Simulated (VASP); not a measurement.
# Ga2AsP (R3m) in VASP: notebook

Runs on Ga2AsP. Level: r2SCAN. Tasks: single point.

Program: VASP 6.6.1. These are calculated values, not measurements. Logs are shortened: lines on timing, memory, paths and dates and some standing lists are left out, and cuts for length are marked.

## Step 1: The cell of the first run

It takes space group R3m (No. 160, trigonal). The conventional cell has a = 3.940 Å, b = 3.940 Å, c = 19.209 Å, α = 90.00°, β = 90.00°, γ = 120.00°. Ga (site symmetry 3m) has 3 P at 2.40 Å and 1 As at 2.44 Å within 3.2 Å. Ga (site symmetry 3m) has 1 P at 2.36 Å and 3 As at 2.43 Å within 3.1 Å. Within 3.1 Å of P (site symmetry 3m) lie 4 Ga at 2.36 to 2.40 Å. As (site symmetry 3m) has 4 Ga at 2.43 to 2.44 Å within 3.2 Å.

## Step 2: Single point, r2SCAN

The input, POSCAR:

```
Ga2AsP
1.0
    1.9697736728      1.1372493561      6.4030052246
   -1.9697736728      1.1372493561      6.4030052246
    0.0000000000     -2.2744987222      6.4030052246
Ga P As
2 1 1
Direct
    0.9976865832      0.9976865832      0.9976865832
    0.5023991703      0.5023991703      0.5023991703
    0.6250857308      0.6250857308      0.6250857308
    0.1248284340      0.1248284340      0.1248284340
```

The input, INCAR.step1:

```
  PREC = Accurate
  ENCUT = 550
  ISMEAR = 0
  SIGMA = 0.01
  LREAL = False
  LASPH = True
  NELM = 120
  NBANDS = 26
  GGA = PE
  ALGO = Normal
  EDIFF = 1E-5
  LWAVE = True
  LCHARG = False
  GGA_COMPAT = False
```

The input, INCAR.step2:

```
  PREC = Accurate
  ENCUT = 550
  EDIFF = 1E-6
  ISMEAR = 0
  SIGMA = 0.01
  LREAL = False
  LASPH = True
  NELM = 120
  ALGO = Normal
  ISIF = 2
  LWAVE = False
  LCHARG = True
  METAGGA = R2SCAN
  LMIXTAU = True
  LELF = True
  LVHAR = True
  NBANDS = 26
  ISTART = 1
  GGA_COMPAT = False
```

The input, KPOINTS:

```
Automatic mesh
0
Gamma
  4 4 4
```

Potentials or basis: VASP PAW PBE potentials, release 64 (Ga_d, P, As).

Launch:

```
$ cat potpaw_PBE.64/Ga_d/POTCAR potpaw_PBE.64/P/POTCAR potpaw_PBE.64/As/POTCAR > POTCAR
$ cp INCAR.step1 INCAR
$ mpirun -np 1 vasp_std > vasp.out
$ cp INCAR.step2 INCAR
$ mpirun -np 1 vasp_std > vasp.out
```

OUTCAR:

```text
PREC = Accurate
   ENCUT = 550
   EDIFF = 1E-6
   ISMEAR = 0
   LREAL = False
   LASPH = True
   NELM = 120
   ISIF = 2
   METAGGA = R2SCAN
   ISTART = 1

 ion  position               nearest neighbor table
   1  0.998  0.998  0.998-   3 2.40   3 2.40   3 2.40   4 2.44
   2  0.502  0.502  0.502-   3 2.36   4 2.43   4 2.43   4 2.43
   3  0.625  0.625  0.625-   2 2.36   1 2.40   1 2.40   1 2.40
   4  0.125  0.125  0.125-   2 2.43   2 2.43   2 2.43   1 2.44

  LATTYP: Found a trigonal (rhomboedric) cell.
 ALAT       =     6.7949849394
 COS(alpha) =     0.8319317588

  Lattice vectors:

 A1 = (   1.9697736728,   1.1372493561,   6.4030052246)
 A2 = (  -1.9697736728,   1.1372493561,   6.4030052246)
 A3 = (   0.0000000000,  -2.2744987222,   6.4030052246)

Analysis of symmetry for initial positions (statically):
=====================================================================
 Subroutine PRICEL returns:
 Original cell was already a primitive cell.

 Routine SETGRP: Setting up the symmetry group for a
 trigonal (rhombohedral) supercell.

 Subroutine GETGRP returns: Found  6 space group operations
 (whereof  6 operations were pure point group operations)
 out of a pool of 12 trial point group operations.

The static configuration has the point symmetry C_3v.

Analysis of symmetry for dynamics (positions and initial velocities):
=====================================================================
 Subroutine PRICEL returns:
 Original cell was already a primitive cell.

 Routine SETGRP: Setting up the symmetry group for a
 trigonal (rhombohedral) supercell.

 Subroutine GETGRP returns: Found  6 space group operations
 (whereof  6 operations were pure point group operations)
 out of a pool of 12 trial point group operations.

The dynamic configuration has the point symmetry C_3v.

 Subroutine INISYM returns: Found  6 space group operations
 (whereof  6 operations are pure point group operations),
 and found     1 'primitive' translations

----------------------------------------------------------------------------------------

                                     Primitive cell

  volume of cell :      86.0611

  direct lattice vectors                    reciprocal lattice vectors
[... 68 lines left out ...]
   NGXF,Y,Z  is equivalent  to a cutoff of  26.42, 26.42, 26.42 a.u.
 SYSTEM =  unknown system
   PREC   = accura    normal or accurate (medium, high low for compatibility)
   ISTART =      1    job   : 0-new  1-cont  2-samecut
   ICHARG =      0    charge: 1-file 2-atom 10-const
   ISPIN  =      1    spin polarized calculation?
   LNONCOLLINEAR =      F non collinear calculations
   LSORBIT =      F    spin-orbit coupling
   LASPH  =      T    aspherical Exc in radial PAW
   ENCUT  =  550.0 eV  40.42 Ry    6.36 a.u.  12.99 12.99 12.99*2*pi/ulx,y,z
   NELM   =    120;   NELMIN=  2; NELMDL=  0     # of ELM steps
   EDIFF  = 0.1E-05   stopping-criterion for ELM
   LREAL  =      F    real-space projection
[... 7 lines left out ...]
   TEBEG  =    0.0;   TEEND  =   0.0 temperature during run
   PSTRESS=    0.0 pullay stress
   NELECT =      36.0000    total number of electrons
   NUPDOWN=      -1.0000    fix difference up-down
   EMIN   =  10.00;   EMAX   =-10.00  energy-range for DOS
   EFERMI =   0.00;   METHOD = LEGACY
   ISMEAR =     0;   SIGMA  =   0.01  broadening in eV -4-tet -1-fermi 0-gaus
   EFERMI_NEDOS =   21; number of points for ismear=-14 and -15
   IALGO  =     38    algorithm
   IMIX   =      4    mixing-type and parameters
     AMIX     =   0.40;   BMIX     =  1.00
     AMIX_MAG =   1.60;   BMIX_MAG =  1.00
  volume/ion in A,a.u.               =      21.52       145.19
  Fermi-wavevector in a.u.,A,eV,Ry     =   1.224353  2.313692 20.395678  1.499040
  Thomas-Fermi vector in A             =   2.359431
   LORBIT       =      0    0 simple, 1 ext, 2 COOP (PROOUT), +10 PAW based schemes
   METAGGA = R2SCAN    functional components
   LHFCALC =     F    Hartree Fock is set to
   AEXX    =    0.0000 exact exchange contribution
   IVDW    =     0    specifies the selected vdW correction
   LEPSILON=     F    determine dielectric tensor
   LRPA    =     F    only Hartree local field effects (RPA)
 non-spin polarized calculation
 Gauss-broadening in eV      SIGMA  =   0.01
  energy-cutoff  :      550.00
  volume of cell :       86.06
 maximum number of plane-waves:      2547
 NGX is ok and might be reduce to    54
   NGX = 25   NGY = 25   NGZ = 25

 number of electron      36.0000002 magnetization

 Free energy of the ion-electron system (eV)
  ---------------------------------------------------
  ext. energy  EPLUGINS =         0.00000000
  ---------------------------------------------------
  free energy    TOTEN  =       -48.33353292 eV

  energy without entropy =      -48.33353292  energy(sigma->0) =      -48.33353292

 E-fermi :   4.1833     XC(G=0): -10.3651

 val. band max:        4.1006346268   @ k =   0.0000   0.0000   0.0000
 cond. band min:       5.5175741071   @ k =   0.0000   0.0000   0.0000
 fundamental gap:      1.4169394803
 Fermi energy:         4.1833441483

 k-point     1 :       0.0000    0.0000    0.0000
  band No.  band energies     occupation
      1     -11.2461      2.00000
      2     -11.1716      2.00000
      3     -11.1716      2.00000
      4     -11.0928      2.00000
      5     -11.0928      2.00000
      6     -11.0782      2.00000
[... 366 lines left out ...]
     25      10.3909      0.00000
     26      10.9400      0.00000

------------------------ aborting loop because EDIFF is reached ----------------------------------------

  FORCE on cell =-STRESS in cart. coord.  units (eV):
  Direction    XX          YY          ZZ          XY          YZ          ZX
  --------------------------------------------------------------------------------------
  -------------------------------------------------------------------------------------
  Total        0.0237806      0.0237806     -0.0513929      0.0000000      0.0000000      0.0000000
  in kB        0.4427170      0.4427170     -0.9567671      0.0000000      0.0000000      0.0000000
  external PRESSURE =      -0.0237777 kB  Pullay stress =       0.0000000 kB

 VOLUME and BASIS-vectors are now :
 -----------------------------------------------------------------------------
  energy-cutoff  :      550.00
  volume of cell :       86.06
      direct lattice vectors                 reciprocal lattice vectors
     1.969773673  1.137249356  6.403005225     0.253836269  0.146552438  0.052058888
    -1.969773673  1.137249356  6.403005225    -0.253836269  0.146552438  0.052058888
     0.000000000 -2.274498722  6.403005225     0.000000000 -0.293104877  0.052058888

 POSITION                                       TOTAL-FORCE (eV/Angst)
 -----------------------------------------------------------------------------------
      0.00000     -0.00000     19.16458         0.000000      0.000000     -0.052726
      0.00000     -0.00000      9.65059         0.000000      0.000000     -0.012616
      0.00000     -0.00000     12.00728         0.000000     -0.000000      0.018297
      0.00000     -0.00000      2.39783         0.000000     -0.000000      0.047045
 -----------------------------------------------------------------------------------
    total drift:                                0.000000      0.000000     -0.006995

  FREE ENERGIE OF THE ION-ELECTRON SYSTEM (eV)
  ---------------------------------------------------
  free  energy   TOTEN  =       -48.3335329209 eV

  energy  without entropy=      -48.3335329209  energy(sigma->0) =      -48.33353292
```

OSZICAR.step1:

```text
N       E                     dE             d eps       ncg     rms          rms(c)
DAV:   1     0.244483741873E+03    0.24448E+03   -0.17618E+04   678   0.207E+03
DAV:   2     0.115265074944E+02   -0.23296E+03   -0.22467E+03   732   0.446E+02
DAV:   3    -0.166903974537E+02   -0.28217E+02   -0.27778E+02   840   0.125E+02
DAV:   4    -0.176067069784E+02   -0.91631E+00   -0.91302E+00   812   0.231E+01
DAV:   5    -0.176271949293E+02   -0.20488E-01   -0.20455E-01   866   0.315E+00    0.512E+00
DAV:   6    -0.172152808266E+02    0.41191E+00   -0.66595E-01   930   0.124E+01    0.304E+00
DAV:   7    -0.171714845207E+02    0.43796E-01   -0.32534E-01   822   0.321E+00    0.125E+00
DAV:   8    -0.171738262474E+02   -0.23417E-02   -0.56699E-02   816   0.312E+00    0.172E-01
DAV:   9    -0.171735028419E+02    0.32341E-03   -0.83462E-03   830   0.147E+00    0.840E-02
DAV:  10    -0.171737107842E+02   -0.20794E-03   -0.97939E-04   770   0.258E-01    0.493E-02
DAV:  11    -0.171739066419E+02   -0.19586E-03   -0.28608E-04   806   0.105E-01    0.188E-02
DAV:  12    -0.171739036221E+02    0.30198E-05   -0.16315E-05   658   0.350E-02
   1 F= -.17173904E+02 E0= -.17173904E+02  d E =-.397758E-14
```

Run time: 9.2 min. Hardware: 1 thread of Intel Xeon 8481C, shared host; peak memory 0.45 GiB.

What came out:

- Free energy: -48.3335 eV
- Pressure: 0.0 GPa
- Largest force: 0.053 eV/Å
- Band gap on the k mesh: 1.42 eV

Forces in eV/Å, atoms in the order of the input:
```
Ga   0.000  0.000 -0.053
Ga   0.000  0.000 -0.013
P    0.000  0.000  0.018
As   0.000  0.000  0.047
```

Stress tensor (GPa, compression positive):
```
 0.04  0.00  0.00
 0.00  0.04  0.00
 0.00  0.00 -0.10
```

Levels at points of the mesh, in eV from the valence-band top:
```
           k point  band 14  band 15  band 16  band 17  band 18  band 19  band 20  band 21  band 22  band 23
(0.00, 0.00, 0.00)    -1.35    -1.35    -0.09     0.00     0.00     1.42     1.64     3.95     3.95     4.11
(0.50, 0.00, 0.00)    -6.34    -3.47    -3.33    -2.42    -1.96     2.31     2.78     5.14     5.20     6.78
(0.50, 0.50, 0.00)    -6.86    -2.90    -2.84    -1.24    -1.20     1.55     1.73     1.99     4.90     5.00
(0.50, 0.50, 0.50)    -4.01    -1.09    -1.09    -0.48    -0.48     1.80     2.28     4.68     4.68     5.15
```

Caveat: the k points lie up to 0.47 Å⁻¹ apart; the PAW data sets were made with another functional, which shifts forces and pressure a little. A k mesh can miss the band edges.

## Step 3: Single point, r2SCAN

The input, POSCAR:

```
Ga2AsP
1.0
    1.9692142545      1.1369263758      6.4049145964
   -1.9692142545      1.1369263758      6.4049145964
    0.0000000000     -2.2738527615      6.4049145964
Ga P As
2 1 1
Direct
    0.9977022327      0.9977022327      0.9977022327
    0.5024274092      0.5024274092      0.5024274092
    0.6250638807      0.6250638807      0.6250638807
    0.1248064067      0.1248064067      0.1248064067
```

The input, INCAR.step1:

```
SYSTEM = Ga2AsP
PREC = Accurate
ENCUT = 550
ISMEAR = 0
SIGMA = 0.01
LREAL = .False.
LASPH = .True.
NELM = 120
NBANDS = 26
GGA = PE
ALGO = Normal
EDIFF = 1E-5
LWAVE = .True.
LCHARG = .False.
GGA_COMPAT = .False.
```

The input, INCAR.step2:

```
SYSTEM = Ga2AsP
PREC = Accurate
ENCUT = 550
EDIFF = 1E-6
ISMEAR = 0
SIGMA = 0.01
LREAL = .False.
LASPH = .True.
NELM = 120
ALGO = Normal
ISIF = 2
LWAVE = .False.
LCHARG = .False.
METAGGA = R2SCAN
LMIXTAU = .True.
NBANDS = 26
ISTART = 1
GGA_COMPAT = .False.
```

The input, KPOINTS:

```
Automatic mesh
0
Gamma
  4 4 4
  0 0 0
```

Potentials or basis: VASP PAW PBE potentials, release 64 (Ga_d, P, As).

Launch:

```
$ cat potpaw_PBE.64/Ga_d/POTCAR potpaw_PBE.64/P/POTCAR potpaw_PBE.64/As/POTCAR > POTCAR
$ cp INCAR.step1 INCAR
$ mpirun -np 1 vasp_std > vasp.out
$ cp INCAR.step2 INCAR
$ mpirun -np 1 vasp_std > vasp.out
```

Run time: 9.4 min. Hardware: 1 thread of Intel Xeon 8481C, shared host; peak memory 0.45 GiB.

The run converged. Its results:

```yaml
Free_energy: -48.3334 eV
Pressure: 0.0 GPa
Largest_force: 0.054 eV/Å
Band_gap_on_the_k_mesh: 1.42 eV
```

Forces in eV/Å, atoms in the order of the input:
```
Ga   0.000  0.000 -0.054
Ga   0.000  0.000 -0.018
P    0.000  0.000  0.022
As   0.000  0.000  0.050
```

Stress tensor (GPa, compression positive):
```
 0.09  0.00  0.00
 0.00  0.09  0.00
 0.00  0.00 -0.11
```

Levels at points of the mesh, in eV from the valence-band top:
| k point | band 14 | band 15 | band 16 | band 17 | band 18 | band 19 | band 20 | band 21 | band 22 | band 23 |
| --- | --- | --- | --- | --- | --- | --- | --- | --- | --- | --- |
| (0.00, 0.00, 0.00) | -1.35 | -1.35 | -0.09 | 0.00 | 0.00 | 1.42 | 1.64 | 3.95 | 3.95 | 4.11 |
| (0.50, 0.00, 0.00) | -6.34 | -3.47 | -3.34 | -2.42 | -1.96 | 2.31 | 2.78 | 5.13 | 5.19 | 6.77 |
| (0.50, 0.50, 0.00) | -6.86 | -2.90 | -2.85 | -1.25 | -1.21 | 1.55 | 1.73 | 1.98 | 4.89 | 4.99 |
| (0.50, 0.50, 0.50) | -4.01 | -1.09 | -1.09 | -0.48 | -0.48 | 1.80 | 2.29 | 4.68 | 4.68 | 5.15 |

Caveat: the k points lie up to 0.47 Å⁻¹ apart; the PAW data sets were made with another functional, which shifts forces and pressure a little.

## Step 4: Single point, r2SCAN

This run uses another cell than the first one, of 21.47 Å³/atom.

The input, POSCAR:

```
Ga2AsP
1.0
    1.9655820903      1.1348293448      6.4158624719
   -1.9655820903      1.1348293448      6.4158624719
    0.0000000000     -2.2696586996      6.4158624719
Ga P As
2 1 1
Direct
    0.9975772520      0.9975772520      0.9975772520
    0.5024866545      0.5024866545      0.5024866545
    0.6250224873      0.6250224873      0.6250224873
    0.1249135898      0.1249135898      0.1249135898
```

The input, INCAR.step1:

```
SYSTEM = Ga2AsP
PREC = Accurate ; ENCUT = 550
ISMEAR = 0 ; SIGMA = 0.01
LREAL = .FALSE. ; LASPH = .TRUE.
NELM = 120 ; NBANDS = 26
GGA = PE ; ALGO = Normal
EDIFF = 1E-5 ; LWAVE = .TRUE.
LCHARG = .FALSE. ; GGA_COMPAT = .FALSE.
```

The input, INCAR.step2:

```
SYSTEM = Ga2AsP
PREC = Accurate ; ENCUT = 550
EDIFF = 1E-6 ; ISMEAR = 0
SIGMA = 0.01 ; LREAL = .FALSE.
LASPH = .TRUE. ; NELM = 120
ALGO = Normal ; ISIF = 2
LWAVE = .FALSE. ; LCHARG = .FALSE.
METAGGA = R2SCAN ; LMIXTAU = .TRUE.
NBANDS = 26 ; ISTART = 1
GGA_COMPAT = .FALSE.
```

The input, KPOINTS:

```
Automatic mesh
0
G
  4 4 4
  0 0 0
```

Launch:

```
$ cat potpaw_PBE.64/Ga_d/POTCAR potpaw_PBE.64/P/POTCAR potpaw_PBE.64/As/POTCAR > POTCAR
$ cp INCAR.step1 INCAR
$ mpirun -np 1 vasp_std > vasp.out
$ cp INCAR.step2 INCAR
$ mpirun -np 1 vasp_std > vasp.out
```

Run time: 4.3 min. Hardware: 1 thread of Intel Xeon (Emerald Rapids), shared host; peak memory 0.46 GiB.

Results (log left out):

* Free energy: -48.3327 eV
* Pressure: 0.2 GPa
* Largest force: 0.016 eV/Å
* Band gap on the k mesh: 1.44 eV

Forces on the atoms (eV/Å):
```
Ga   0.000  0.000  0.010
Ga   0.000  0.000 -0.001
P    0.000  0.000  0.007
As   0.000  0.000 -0.016
```

Stress tensor (GPa, compression positive):
```
 0.47  0.00  0.00
 0.00  0.47  0.00
 0.00  0.00 -0.40
```

Levels at points of the mesh, in eV from the valence-band top:
| k point | band 15 | band 16 | band 17 | band 18 | band 19 | band 20 | band 21 | band 22 |
| --- | --- | --- | --- | --- | --- | --- | --- | --- |
| (0.00, 0.00, 0.00) | -1.35 | -0.10 | 0.00 | 0.00 | 1.44 | 1.66 | 3.96 | 3.96 |
| (0.50, 0.00, 0.00) | -3.48 | -3.34 | -2.43 | -1.96 | 2.31 | 2.79 | 5.09 | 5.16 |
| (0.50, 0.50, 0.00) | -2.91 | -2.87 | -1.26 | -1.22 | 1.53 | 1.73 | 1.98 | 4.91 |
| (0.50, 0.50, 0.50) | -1.10 | -1.10 | -0.47 | -0.47 | 1.82 | 2.32 | 4.67 | 4.67 |

Caveat: the k points lie up to 0.47 Å⁻¹ apart; the PAW data sets were made with another functional, which shifts forces and pressure a little.

## Step 5: Summary

| cell | gap on the mesh (eV) | pressure (GPa) | largest force (eV/Å) |
| --- | --- | --- | --- |
| a = 6.795 Å, angles 33.7°, 4 atoms, atomic positions A | 1.42 | 0.0 | 0.05 |
| a = 6.797 Å, angles 33.7°, 4 atoms, atomic positions B | 1.42 | 0.0 | 0.05 |
| a = 6.805 Å, angles 33.6°, 4 atoms, atomic positions C | 1.44 | 0.2 | 0.02 |

Alike in all rows: task single point; level r2SCAN; potentials or basis VASP PAW PBE potentials, release 64 (Ga_d, P, As); no spin polarisation; k mesh 4 × 4 × 4; cutoff (eV) 550; smearing gaussian 0.01 eV.

Caveats: all runs use coarse meshes; the PAW data sets were made with another functional, which shifts forces and pressure a little.

Total energies depend on the potentials used, so only differences within one code and one set of settings carry meaning.
